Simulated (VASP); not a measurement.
# SiNi2 (Pnma) in VASP: settings compared, part 4 of 4

VASP 6.6.1.

### Step 6. Single point, PBE+D4, collinear spin, ferromagnetic start

This run uses another cell than the first one, of 10.67 Å³/atom.

INCAR reads:

```
SYSTEM = SiNi2
PREC = Accurate
ENCUT = 520
EDIFF = 1E-6
ISMEAR = -1
SIGMA = 0.05
LREAL = .FALSE.
LASPH = .TRUE.
NELM = 150
ALGO = Normal
ISIF = 2
LWAVE = .FALSE.
LCHARG = .FALSE.
ISPIN = 2
MAGMOM = 1 1 1 1 1 1 1 1 0 0 0 0
LORBIT = 11
LMAXMIX = 4
GGA = PE
IVDW = 13
NBANDS = 64
KPAR = 4
```

KPOINTS reads:

```
regular mesh
0
G
  6 7 4
  0 0 0
```

POSCAR reads:

```
SiNi2
1.0
    4.9228515301      0.0000000000      0.0000000000
    0.0000000000      3.7070893156      0.0000000000
    0.0000000000      0.0000000000      7.0138607052
Ni Si
8 4
Direct
    0.3287332215      0.7500000000      0.9396145277
    0.6712667785      0.2500000000      0.0603854723
    0.1712667785      0.2500000000      0.4396145277
    0.8287332215      0.7500000000      0.5603854723
    0.4574653918      0.7500000000      0.2927495189
    0.5425346082      0.2500000000      0.7072504811
    0.0425346082      0.2500000000      0.7927495189
    0.9574653918      0.7500000000      0.2072504811
    0.7918876877      0.7500000000      0.8866891724
    0.2081123123      0.2500000000      0.1133108276
    0.7081123123      0.2500000000      0.3866891724
    0.2918876877      0.7500000000      0.6133108276
```

Potentials or basis: VASP PAW PBE potentials, release 64 (Ni, Si).

Started as:

```
$ cat potpaw_PBE.64/Ni/POTCAR potpaw_PBE.64/Si/POTCAR > POTCAR
$ mpirun -np 4 vasp_std > vasp.out
```

OUTCAR:

```text
SYSTEM = SiNi2
   PREC = Accurate
   ENCUT = 520
   EDIFF = 1E-6
   ISMEAR = -1
   LREAL = .FALSE.
   LASPH = .TRUE.
   NELM = 150
   ISIF = 2
   ISPIN = 2
   LORBIT = 11
   GGA = PE
   IVDW = 13

 ion  position               nearest neighbor table
   1  0.329  0.750  0.940-  12 2.30  10 2.30  10 2.30   9 2.31   7 2.55   7 2.55   5 2.56   8 2.62
                             2 2.65   2 2.65   9 2.67   6 2.68   6 2.68
   2  0.671  0.250  0.060-  11 2.30   9 2.30   9 2.30  10 2.31   8 2.55   8 2.55   6 2.56   7 2.62
                             1 2.65   1 2.65  10 2.67   5 2.68   5 2.68
   3  0.171  0.250  0.440-  10 2.30  12 2.30  12 2.30  11 2.31   5 2.55   5 2.55   7 2.56   6 2.62
                             4 2.65   4 2.65  11 2.67   8 2.68   8 2.68
   4  0.829  0.750  0.560-   9 2.30  11 2.30  11 2.30  12 2.31   6 2.55   6 2.55   8 2.56   5 2.62
                             3 2.65   3 2.65  12 2.67   7 2.68   7 2.68
   5  0.457  0.750  0.293-  11 2.32  11 2.32  12 2.39   8 2.53   8 2.53   3 2.55   3 2.55  10 2.55
                            10 2.55   1 2.56   4 2.62   2 2.68   2 2.68
   6  0.543  0.250  0.707-  12 2.32  12 2.32  11 2.39   7 2.53   7 2.53   4 2.55   4 2.55   9 2.55
                             9 2.55   2 2.56   3 2.62   1 2.68   1 2.68
   7  0.043  0.250  0.793-   9 2.32   9 2.32  10 2.39   6 2.53   6 2.53   1 2.55   1 2.55  12 2.55
                            12 2.55   3 2.56   2 2.62   4 2.68   4 2.68
   8  0.957  0.750  0.207-  10 2.32  10 2.32   9 2.39   5 2.53   5 2.53   2 2.55   2 2.55  11 2.55
                            11 2.55   4 2.56   1 2.62   3 2.68   3 2.68
   9  0.792  0.750  0.887-   4 2.30   2 2.30   2 2.30   1 2.31   7 2.32   7 2.32   8 2.39   6 2.55
                             6 2.55   1 2.67  12 3.12  12 3.12
  10  0.208  0.250  0.113-   3 2.30   1 2.30   1 2.30   2 2.31   8 2.32   8 2.32   7 2.39   5 2.55
                             5 2.55   2 2.67  11 3.12  11 3.12
  11  0.708  0.250  0.387-   2 2.30   4 2.30   4 2.30   3 2.31   5 2.32   5 2.32   6 2.39   8 2.55
                             8 2.55   3 2.67  10 3.12  10 3.12
  12  0.292  0.750  0.613-   1 2.30   3 2.30   3 2.30   4 2.31   6 2.32   6 2.32   5 2.39   7 2.55
                             7 2.55   4 2.67   9 3.12   9 3.12

  LATTYP: Found a simple orthorhombic cell.
 ALAT       =     3.7070893156
 B/A-ratio  =     1.3279560083
 C/A-ratio  =     1.8920128727

  Lattice vectors:

 A1 = (   0.0000000000,  -3.7070893156,   0.0000000000)
 A2 = (   4.9228515301,   0.0000000000,   0.0000000000)
 A3 = (   0.0000000000,   0.0000000000,   7.0138607052)

Analysis of symmetry for initial positions (statically):
=====================================================================
 Subroutine PRICEL returns:
 Original cell was already a primitive cell.

 Routine SETGRP: Setting up the symmetry group for a
 simple orthorhombic supercell.

 Subroutine GETGRP returns: Found  8 space group operations
 (whereof  2 operations were pure point group operations)
 out of a pool of  8 trial point group operations.

The static configuration has the point symmetry S_2 .
 The point group associated with its full space group is D_2h.

Analysis of symmetry for dynamics (positions and initial velocities):
=====================================================================
 Subroutine PRICEL returns:
 Original cell was already a primitive cell.

 Routine SETGRP: Setting up the symmetry group for a
 simple orthorhombic supercell.

 Subroutine GETGRP returns: Found  8 space group operations
 (whereof  2 operations were pure point group operations)
 out of a pool of  8 trial point group operations.

The dynamic configuration has the point symmetry S_2 .
 The point group associated with its full space group is D_2h.

Analysis of structural, dynamic, and magnetic symmetry:
=====================================================================
 Subroutine PRICEL returns:
 Original cell was already a primitive cell.

 Routine SETGRP: Setting up the symmetry group for a
[... 170 lines left out ...]
  ---------------------------------------------------
  ext. energy  EPLUGINS =         0.00000000
  ---------------------------------------------------
  free energy    TOTEN  =       -72.01986081 eV

  energy without entropy =      -71.97123026  energy(sigma->0) =      -71.99554554

 E-fermi :  11.5073     XC(G=0): -13.0552

 val. band max:       11.5018137994   @ k =   0.3333   0.2857   0.2500
 cond. band min:      11.5142834328   @ k =   0.3333   0.4286   0.2500
 fundamental gap:      0.0124696334
 Fermi energy:        11.5072585910

 spin component 1

 k-point     1 :       0.0000    0.0000    0.0000
  band No.  band energies     occupation
      1      -1.3523      1.00000
      2       1.2410      1.00000
      3       1.3451      1.00000
      4       3.2801      1.00000
      5       4.7848      1.00000
      6       5.2362      1.00000
[... 1501 lines left out ...]
     59      16.9577      0.00000
     60      16.9577      0.00000

 [... further k-points ...]

 spin component 2

 k-point     1 :       0.0000    0.0000    0.0000
  band No.  band energies     occupation
      1      -1.3521      1.00000
      2       1.2411      1.00000
      3       1.3452      1.00000
      4       3.2802      1.00000
      5       4.7849      1.00000
      6       5.2363      1.00000
[... 1501 lines left out ...]
     59      16.9578      0.00000
     60      16.9578      0.00000

 [... further k-points ...]

 [bands above 60 left out]

------------------------ aborting loop because EDIFF is reached ----------------------------------------

  DFT-D4 for vdW energy calculation

  Edisp (eV):   -6.09945

  FORCE on cell =-STRESS in cart. coord.  units (eV):
  Direction    XX          YY          ZZ          XY          YZ          ZX
  --------------------------------------------------------------------------------------
  -------------------------------------------------------------------------------------
  Total       0.05629     0.16555     0.06244    -0.00000     0.00000     0.00000
  in kB       0.70453     2.07226     0.78162    -0.00000     0.00000     0.00000
  external pressure =        1.19 kB  Pullay stress =        0.00 kB

 VOLUME and BASIS-vectors are now :
 -----------------------------------------------------------------------------
  energy-cutoff  :      520.00
  volume of cell :      128.00
      direct lattice vectors                 reciprocal lattice vectors
     4.922851530  0.000000000  0.000000000     0.203134300  0.000000000  0.000000000
     0.000000000  3.707089316  0.000000000     0.000000000  0.269753414  0.000000000
     0.000000000  0.000000000  7.013860705     0.000000000  0.000000000  0.142574830

 POSITION                                       TOTAL-FORCE (eV/Angst)
 -----------------------------------------------------------------------------------
      1.61830      2.78032      6.59033        -0.001211     -0.000000      0.001169
      3.30455      0.92677      0.42354         0.001211      0.000000     -0.001169
      0.84312      0.92677      3.08340         0.001211     -0.000000      0.001169
      4.07973      2.78032      3.93047        -0.001211     -0.000000     -0.001169
      2.25203      2.78032      2.05330        -0.009274     -0.000000     -0.007885
      2.67082      0.92677      4.96056         0.009274     -0.000000      0.007885
      0.20939      0.92677      5.56023         0.009274      0.000000     -0.007885
      4.71346      2.78032      1.45363        -0.009274     -0.000000      0.007885
      3.89835      2.78032      6.21911        -0.007037      0.000000     -0.002275
      1.02451      0.92677      0.79475         0.007037      0.000000      0.002275
      3.48593      0.92677      2.71218         0.007037     -0.000000     -0.002275
      1.43692      2.78032      4.30168        -0.007037      0.000000      0.002275
 -----------------------------------------------------------------------------------
    total drift:                               -0.000000      0.000000      0.000000

  FREE ENERGIE OF THE ION-ELECTRON SYSTEM (eV)
  ---------------------------------------------------
  free  energy   TOTEN  =       -78.1193059155 eV

  energy  without entropy=      -78.0706753567  energy(sigma->0) =      -78.09499064

 total charge

# of ion       s       p       d       tot
------------------------------------------
    1        0.488   0.618   8.493   9.599
    2        0.488   0.618   8.493   9.599
    3        0.488   0.618   8.493   9.599
    4        0.488   0.618   8.493   9.599
    5        0.457   0.577   8.476   9.511
    6        0.457   0.577   8.476   9.511
    7        0.457   0.577   8.476   9.511
    8        0.457   0.577   8.476   9.511
    9        0.729   0.903   0.000   1.631
   10        0.729   0.903   0.000   1.631
   11        0.729   0.903   0.000   1.631
   12        0.729   0.903   0.000   1.631
--------------------------------------------------
tot          6.696   8.392  67.875  82.964

 magnetization (x)

# of ion       s       p       d       tot
------------------------------------------
    1       -0.000   0.000   0.000   0.000
    2       -0.000   0.000   0.000   0.000
    3       -0.000   0.000   0.000   0.000
    4       -0.000   0.000   0.000   0.000
    5        0.000   0.000   0.000   0.000
    6        0.000   0.000   0.000   0.000
    7        0.000   0.000   0.000   0.000
    8        0.000   0.000   0.000   0.000
    9       -0.000   0.000   0.000   0.000
   10       -0.000   0.000   0.000   0.000
   11       -0.000   0.000   0.000   0.000
   12       -0.000   0.000   0.000   0.000
--------------------------------------------------
tot          0.000   0.000   0.000   0.000
```

It took 4.4 min on 4 MPI ranks of Intel Xeon Platinum 8259CL at 2.50GHz (Skylake/Cascade Lake), shared host; peak memory 0.64 GiB.

Results:

| Item | Value |
| --- | --- |
| Free energy | -78.1193 eV |
| Pressure | 0.1 GPa |
| Largest force | 0.012 eV/Å |
| Band gap on the k mesh | zero (filled and empty bands overlap) |
| Net moment | 0.00 μB per cell |
| Valence electrons inside the program's atomic spheres | Ni 9.60, 9.51 (each value once); Si 1.63 |
| Dispersion energy per atom | -0.508 eV |

Forces on the atoms (eV/Å):
```
Ni  -0.001  0.000  0.001
Ni   0.001  0.000 -0.001
Ni   0.001  0.000  0.001
Ni  -0.001  0.000 -0.001
Ni  -0.009  0.000 -0.008
Ni   0.009  0.000  0.008
Ni   0.009  0.000 -0.008
Ni  -0.009  0.000  0.008
Si  -0.007  0.000 -0.002
Si   0.007  0.000  0.002
Si   0.007  0.000 -0.002
Si  -0.007  0.000  0.002
```

Levels at points of the mesh, in eV from the Fermi level:
Spin up:
```csv
k point,band 45,band 46,band 47,band 48,band 49,band 50,band 51,band 52
"(0.00, 0.00, 0.00)",-0.98,-0.95,-0.62,-0.16,0.73,0.95,1.78,2.36
"(0.50, 0.00, 0.00)",-0.96,-0.96,1.22,1.22,2.03,2.03,2.82,2.82
"(0.00, 0.00, 0.50)",-1.06,-1.06,-0.37,-0.37,0.21,0.21,1.39,1.39
"(0.50, 0.00, 0.50)",-0.55,-0.55,0.27,0.27,1.88,1.88,1.89,1.89
```
Spin down:
| k point | band 44 | band 45 | band 46 | band 47 | band 48 | band 49 | band 50 | band 51 | band 52 | band 53 |
| --- | --- | --- | --- | --- | --- | --- | --- | --- | --- | --- |
| (0.00, 0.00, 0.00) | -1.13 | -0.98 | -0.95 | -0.62 | -0.16 | 0.73 | 0.95 | 1.78 | 2.36 | 2.47 |
| (0.50, 0.00, 0.00) | -1.10 | -0.96 | -0.96 | 1.22 | 1.22 | 2.03 | 2.03 | 2.82 | 2.82 | 3.27 |
| (0.00, 0.00, 0.50) | -1.09 | -1.06 | -1.06 | -0.37 | -0.37 | 0.21 | 0.21 | 1.39 | 1.39 | 3.09 |
| (0.50, 0.00, 0.50) | -0.96 | -0.55 | -0.55 | 0.27 | 0.27 | 1.89 | 1.89 | 1.89 | 1.89 | 2.51 |

Caveat: the moments typed at the start vanished in this run.

### Step 7. Summary

| task | level | cell | cutoff (eV) | gap on the mesh (eV) | pressure (GPa) | moment (μB) | relaxed volume (Å³/atom) | largest force (eV/Å) |
| --- | --- | --- | --- | --- | --- | --- | --- | --- |
| single point | PBE+D3(BJ) | a = 4.913, b = 3.704, c = 7.007 Å, 12 atoms, atomic positions A | 520 | none | 0.1 | 0.00 | - | 0.01 |
| relaxation of cell and atoms | PBE+D3(BJ) | relaxed from a = 4.990, b = 3.720, c = 7.030 Å, 12 atoms, atomic positions B | 600 | none | 0.1 | 0.00 | 10.63 | 0.01 |
| single point | RPBE+D4 | a = 4.885, b = 3.696, c = 6.992 Å, 12 atoms, atomic positions C | 520 | none | -0.1 | 0.00 | - | 0.01 |
| relaxation of cell and atoms | RPBE+D4 | relaxed from a = 4.990, b = 3.720, c = 7.030 Å, 12 atoms, atomic positions B | 600 | none | 0.0 | 0.00 | 10.51 | 0.01 |
| single point | PBE+D4 | a = 4.923, b = 3.707, c = 7.014 Å, 12 atoms, atomic positions D | 520 | none | 0.1 | 0.00 | - | 0.01 |

Alike in all rows: potentials or basis VASP PAW PBE potentials, release 64 (Ni, Si); spin collinear, ferromagnetic start; k mesh 6 × 7 × 4; smearing fermi-dirac 0.05 eV.

Caveats: the moments typed at the start vanished in this run; the dispersion term is far too large for a dense solid, which distorts pressure and volume (at least some runs); the PAW data sets were made with another functional, which shifts forces and pressure a little (at least some runs).

Absolute energies hang on the potentials; compare differences alone.
